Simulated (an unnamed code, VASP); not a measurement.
Cu: VASP beside the unnamed code

```
Cu
1.0
     8.50000    0.00000    0.00000
     0.00000    8.50000    0.00000
     0.00000    0.00000    8.50000
Cu
1
Direct
  0.00000 0.00000 0.00000
```

Alike in both runs: task single point; functional PBE; k mesh 1 × 1 × 1; collinear spin.

|  | VASP | unnamed code |
| --- | --- | --- |
| version | VASP 6.6.1 | unnamed-code development build |
| potentials or method | VASP PAW PBE potentials, release 64 (Cu) | scalar-relativistic |
| plane-wave cutoff (eV) | 520 | 1252 |
| occupations | fermi-dirac, width 0.1 eV | fermi-dirac |

|  | VASP | unnamed code | unnamed code less VASP |
| --- | --- | --- | --- |
| net moment per atom (μB) | 0.98 | 0.98 | -0.004 |
| size of the moment on the site where the two differ most (μB) | 0.32 | 0.97 | +0.653 |

Site moments also hang on the region over which each program counts them. The unnamed code's warnings: negative dielectric reading.
